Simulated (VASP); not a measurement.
# SnBr3 (Pm-3m) in VASP: single point with PBE

Aim: the single point of SnBr3 with PBE.

All numbers are computed with VASP 6.6.1; they aren't measurements. Logs are shortened: lines on timing, memory, paths and dates and some standing lists are left out, and cuts for length are marked.

### Step 1. The cell of the first run

It takes space group Pm-3m (No. 221, cubic). The conventional cell has a = 4.789 Å, b = 4.789 Å, c = 4.789 Å, α = 90.00°, β = 90.00°, γ = 90.00°. Within 4.5 Å of Sn (site symmetry m-3m) lie 12 Br at 3.39 Å. Within 4.5 Å of Br (site symmetry 4/mmm) lie 4 Sn at 3.39 Å and 8 Br at 3.39 Å.

The cell was generated, and may not be a known phase.

### Step 2. Single point, PBE

Input file INCAR:

```
SYSTEM = SnBr3
ALGO = Normal
EDIFF = 1E-6
ENCUT = 500
GGA = PE
GGA_COMPAT = .False.
ISIF = 2
ISMEAR = 0
LASPH = .True.
LCHARG = .False.
LREAL = .False.
LWAVE = .False.
NBANDS = 26
NELM = 120
PREC = Accurate
SIGMA = 0.2
```

Input file KPOINTS:

```
k-points
0
Gamma
  4 4 4
  0 0 0
```

Input file POSCAR:

```
SnBr3
1.0
    4.7889231741      0.0000000000      0.0000000000
    0.0000000000      4.7889231741      0.0000000000
    0.0000000000      0.0000000000      4.7889231741
Sn Br
1 3
Direct
    0.0000000000      0.0000000000      0.0000000000
    0.0000000000      0.5000000000      0.5000000000
    0.5000000000      0.0000000000      0.5000000000
    0.5000000000      0.5000000000      0.0000000000
```

Potentials or basis: VASP PAW PBE potentials, release 64 (Sn_d, Br).

Run with:

```
$ cat potpaw_PBE.64/Sn_d/POTCAR potpaw_PBE.64/Br/POTCAR > POTCAR
$ mpirun -np 1 vasp_std > vasp.out
```

OUTCAR:

```text
SYSTEM = SnBr3
   EDIFF = 1E-6
   ENCUT = 500
   GGA = PE
   ISIF = 2
   ISMEAR = 0
   LASPH = .True.
   LREAL = .False.
   NELM = 120
   PREC = Accurate

 ion  position               nearest neighbor table
   1  0.000  0.000  0.000-
   2  0.000  0.500  0.500-
   3  0.500  0.000  0.500-
   4  0.500  0.500  0.000-

  LATTYP: Found a simple cubic cell.
 ALAT       =     4.7889231741

  Lattice vectors:

 A1 = (   4.7889231741,   0.0000000000,   0.0000000000)
 A2 = (   0.0000000000,   4.7889231741,   0.0000000000)
 A3 = (   0.0000000000,   0.0000000000,   4.7889231741)

Analysis of symmetry for initial positions (statically):
=====================================================================
 Subroutine PRICEL returns:
 Original cell was already a primitive cell.

 Routine SETGRP: Setting up the symmetry group for a
 simple cubic supercell.

 Subroutine GETGRP returns: Found 48 space group operations
 (whereof 48 operations were pure point group operations)
 out of a pool of 48 trial point group operations.

The static configuration has the point symmetry O_h .

Analysis of symmetry for dynamics (positions and initial velocities):
=====================================================================
 Subroutine PRICEL returns:
 Original cell was already a primitive cell.

 Routine SETGRP: Setting up the symmetry group for a
 simple cubic supercell.

 Subroutine GETGRP returns: Found 48 space group operations
 (whereof 48 operations were pure point group operations)
 out of a pool of 48 trial point group operations.

The dynamic configuration has the point symmetry O_h .

 Subroutine INISYM returns: Found 48 space group operations
 (whereof 48 operations are pure point group operations),
 and found     1 'primitive' translations

----------------------------------------------------------------------------------------

                                     Primitive cell

  volume of cell :     109.8281

  direct lattice vectors                    reciprocal lattice vectors
     4.788923174  0.000000000  0.000000000     0.208815210  0.000000000  0.000000000
     0.000000000  4.788923174  0.000000000     0.000000000  0.208815210  0.000000000
     0.000000000  0.000000000  4.788923174     0.000000000  0.000000000  0.208815210

  length of vectors
     4.788923174  4.788923174  4.788923174     0.208815210  0.208815210  0.208815210

  position of ions in fractional coordinates (direct lattice)
     0.000000000  0.000000000  0.000000000
     0.000000000  0.500000000  0.500000000
     0.500000000  0.000000000  0.500000000
     0.500000000  0.500000000  0.000000000

  ion indices of the primitive-cell ions
   primitive index   ion index
                 1           1
                 2           2
                 3           3
                 4           4

----------------------------------------------------------------------------------------

 KPOINTS: k-points

Automatic generation of k-mesh.
 Grid dimensions read from file:
 generate k-points for:    4    4    4

 Generating k-lattice:

  Cartesian coordinates                     Fractional coordinates (reciprocal lattice)
     0.052203803  0.000000000  0.000000000     0.250000000  0.000000000  0.000000000
     0.000000000  0.052203803  0.000000000     0.000000000  0.250000000  0.000000000
     0.000000000  0.000000000  0.052203803     0.000000000  0.000000000  0.250000000

  Length of vectors
     0.052203803  0.052203803  0.052203803

  Shift w.r.t. Gamma in fractional coordinates (k-lattice)
     0.000000000  0.000000000  0.000000000

 Subroutine IBZKPT returns following result:
 ===========================================

 Found     10 irreducible k-points:

 Following reciprocal coordinates:
            Coordinates               Weight
  0.000000  0.000000  0.000000      1.000000
  0.250000  0.000000  0.000000      6.000000
  0.500000  0.000000  0.000000      3.000000
  0.250000  0.250000  0.000000     12.000000
  0.500000  0.250000  0.000000     12.000000
  0.500000  0.500000  0.000000      3.000000
  0.250000  0.250000  0.250000      8.000000
  0.500000  0.250000  0.250000     12.000000
  0.500000  0.500000  0.250000      6.000000
  0.500000  0.500000  0.500000      1.000000
   k-points           NKPTS =     10   k-points in BZ     NKDIM =     10   number of bands    NBANDS=     26
   number of dos      NEDOS =    301   number of ions     NIONS =      4
   total plane-waves  NPLWV =  46656
   dimension x,y,z NGX =    36 NGY =   36 NGZ =   36
   dimension x,y,z NGXF=    72 NGYF=   72 NGZF=   72
   ions per type =               1   3
   NGX,Y,Z   is equivalent  to a cutoff of  12.50, 12.50, 12.50 a.u.
   NGXF,Y,Z  is equivalent  to a cutoff of  24.99, 24.99, 24.99 a.u.
 SYSTEM =  SnBr3
   PREC   = accura    normal or accurate (medium, high low for compatibility)
   ISTART =      0    job   : 0-new  1-cont  2-samecut
   ICHARG =      2    charge: 1-file 2-atom 10-const
   ISPIN  =      1    spin polarized calculation?
   LNONCOLLINEAR =      F non collinear calculations
   LSORBIT =      F    spin-orbit coupling
   LASPH  =      T    aspherical Exc in radial PAW
   ENCUT  =  500.0 eV  36.75 Ry    6.06 a.u.   8.73  8.73  8.73*2*pi/ulx,y,z
   NELM   =    120;   NELMIN=  2; NELMDL= -5     # of ELM steps
   EDIFF  = 0.1E-05   stopping-criterion for ELM
   LREAL  =      F    real-space projection
   EDIFFG = 0.1E-04   stopping-criterion for IOM
   NSW    =      0    number of steps for IOM
   IBRION =     -1    ionic relax: 0-MD 1-quasi-New 2-CG
   NFREE  =      0    steps in history (QN), initial steepest desc. (CG)
   ISIF   =      2    stress and relaxation
   ISYM   =      2    0-nonsym 1-usesym 2-fastsym
   POTIM  = 0.5000    time-step for ionic-motion
   TEBEG  =    0.0;   TEEND  =   0.0 temperature during run
   PSTRESS=    0.0 pullay stress
   NELECT =      35.0000    total number of electrons
   NUPDOWN=      -1.0000    fix difference up-down
   EMIN   =  10.00;   EMAX   =-10.00  energy-range for DOS
   EFERMI =   0.00;   METHOD = LEGACY
   ISMEAR =     0;   SIGMA  =   0.20  broadening in eV -4-tet -1-fermi 0-gaus
   EFERMI_NEDOS =   21; number of points for ismear=-14 and -15
   IALGO  =     38    algorithm
   IMIX   =      4    mixing-type and parameters
     AMIX     =   0.40;   BMIX     =  1.00
     AMIX_MAG =   1.60;   BMIX_MAG =  1.00
  volume/ion in A,a.u.               =      27.46       185.29
  Fermi-wavevector in a.u.,A,eV,Ry     =   1.118218  2.113125 17.012868  1.250411
  Thomas-Fermi vector in A             =   2.254847
   LORBIT       =      0    0 simple, 1 ext, 2 COOP (PROOUT), +10 PAW based schemes
   GGA     = PE    functional components
   LHFCALC =     F    Hartree Fock is set to
   AEXX    =    0.0000 exact exchange contribution
   IVDW    =     0    specifies the selected vdW correction
   LEPSILON=     F    determine dielectric tensor
   LRPA    =     F    only Hartree local field effects (RPA)
 non-spin polarized calculation
 Gauss-broadening in eV      SIGMA  =   0.20
  energy-cutoff  :      500.00
  volume of cell :      109.83
 maximum number of plane-waves:      2809
 NGX is ok and might be reduce to    36

 number of electron      35.0000007 magnetization

 Free energy of the ion-electron system (eV)
  ---------------------------------------------------
  ext. energy  EPLUGINS =         0.00000000
  ---------------------------------------------------
  free energy    TOTEN  =        -9.29588594 eV

  energy without entropy =       -9.18179077  energy(sigma->0) =       -9.23883835

 E-fermi :   3.0484     XC(G=0):  -9.3694

 val. band max:        3.0227024777   @ k =   0.5000   0.5000   0.5000
 cond. band min:       3.2839880652   @ k =   0.5000   0.5000   0.0000
 fundamental gap:      0.2612855875
 Fermi energy:         3.0483725090

 k-point     1 :       0.0000    0.0000    0.0000
  band No.  band energies     occupation
      1     -18.7164      2.00000
      2     -18.7164      2.00000
      3     -18.7096      2.00000
      4     -18.7096      2.00000
      5     -18.7096      2.00000
      6     -11.7823      2.00000
[... 18 lines left out ...]
     25      10.3476      0.00000
     26      10.3476      0.00000

 k-point     2 :       0.2500    0.0000    0.0000
  band No.  band energies     occupation
      1     -18.7161      2.00000
      2     -18.7149      2.00000
      3     -18.7102      2.00000
      4     -18.7102      2.00000
      5     -18.7096      2.00000
      6     -11.6043      2.00000
[... 18 lines left out ...]
     25      11.0485      0.00000
     26      11.9312      0.00000

 k-point     3 :       0.5000    0.0000    0.0000
  band No.  band energies     occupation
      1     -18.7158      2.00000
      2     -18.7134      2.00000
      3     -18.7107      2.00000
      4     -18.7107      2.00000
      5     -18.7096      2.00000
      6     -11.2871      2.00000
[... 18 lines left out ...]
     25      12.0468      0.00000
     26      12.2423      0.00000

 k-point     4 :       0.2500    0.2500    0.0000
  band No.  band energies     occupation
      1     -18.7153      2.00000
      2     -18.7139      2.00000
      3     -18.7110      2.00000
      4     -18.7102      2.00000
      5     -18.7101      2.00000
      6     -11.4406      2.00000
[... 18 lines left out ...]
     25      11.9587      0.00000
     26      12.3581      0.00000
[... 90 lines left out ...]
      1     -18.7136      2.00000
      2     -18.7123      2.00000
      3     -18.7118      2.00000
      4     -18.7118      2.00000
      5     -18.7109      2.00000
      6     -11.0264      2.00000
[... 18 lines left out ...]
     25      12.7112      0.00000
     26      12.7286      0.00000

 k-point     9 :       0.5000    0.5000    0.2500
  band No.  band energies     occupation
      1     -18.7129      2.00000
      2     -18.7128      2.00000
      3     -18.7118      2.00000
      4     -18.7118      2.00000
      5     -18.7114      2.00000
      6     -10.7632      2.00000
[... 18 lines left out ...]
     25      13.3132      0.00000
     26      13.4139      0.00000

 k-point    10 :       0.5000    0.5000    0.5000
  band No.  band energies     occupation
      1     -18.7129      2.00000
      2     -18.7129      2.00000
      3     -18.7129      2.00000
      4     -18.7113      2.00000
      5     -18.7113      2.00000
      6     -10.7317      2.00000
[... 18 lines left out ...]
     25      13.7667      0.00000
     26      14.1707      0.00000

------------------------ aborting loop because EDIFF is reached ----------------------------------------

  FORCE on cell =-STRESS in cart. coord.  units (eV):
  Direction    XX          YY          ZZ          XY          YZ          ZX
  --------------------------------------------------------------------------------------
  -------------------------------------------------------------------------------------
  Total        0.5156189      0.5156189      0.5156189      0.0000000      0.0000000      0.0000000
  in kB        7.5218701      7.5218701      7.5218701      0.0000000      0.0000000      0.0000000
  external PRESSURE =       7.5218701 kB  Pullay stress =       0.0000000 kB

 VOLUME and BASIS-vectors are now :
 -----------------------------------------------------------------------------
  energy-cutoff  :      500.00
  volume of cell :      109.83
      direct lattice vectors                 reciprocal lattice vectors
     4.788923174  0.000000000  0.000000000     0.208815210  0.000000000  0.000000000
     0.000000000  4.788923174  0.000000000     0.000000000  0.208815210  0.000000000
     0.000000000  0.000000000  4.788923174     0.000000000  0.000000000  0.208815210

 POSITION                                       TOTAL-FORCE (eV/Angst)
 -----------------------------------------------------------------------------------
      0.00000      0.00000      0.00000         0.000000      0.000000      0.000000
      0.00000      2.39446      2.39446         0.000000      0.000000      0.000000
      2.39446      0.00000      2.39446         0.000000      0.000000      0.000000
      2.39446      2.39446      0.00000         0.000000      0.000000      0.000000
 -----------------------------------------------------------------------------------
    total drift:                                0.000000      0.000000      0.000000

  FREE ENERGIE OF THE ION-ELECTRON SYSTEM (eV)
  ---------------------------------------------------
  free  energy   TOTEN  =        -9.2958859377 eV

  energy  without entropy=       -9.1817907664  energy(sigma->0) =       -9.23883835
```

Run time: 20 s. Hardware: 1 thread of Intel Xeon 8481C, shared host; peak memory 0.2 GiB.

What came out:

| Property | Result |
| --- | --- |
| Free energy | -9.2959 eV |
| Pressure | 0.8 GPa |
| Band gap on the k mesh | zero (an odd number of electrons rules out a gap without spin polarisation) |

Levels at points of the mesh, in eV from the Fermi level:
```
           k point  band 15  band 16  band 17  band 18  band 19  band 20  band 21  band 22
(0.00, 0.00, 0.00)    -1.33    -0.16    -0.16    -0.16     3.96     3.96     3.96     5.62
(0.50, 0.00, 0.00)    -1.65    -0.88    -0.29    -0.29     1.08     2.83     2.83     8.40
(0.50, 0.50, 0.00)    -1.99    -1.66    -0.05     0.24     1.37     3.22     3.22     9.14
(0.50, 0.50, 0.50)    -0.03    -0.03     0.28     0.28     4.19     4.19     4.19     7.78
```

Caveat: spin-orbit coupling is left out, which moves the levels of the heavy elements; an odd number of electrons without spin polarisation forces a metal; a magnetic or distorted state may lie lower.

The gap in the log of VASP goes by the Fermi energy; the results here count the filled bands.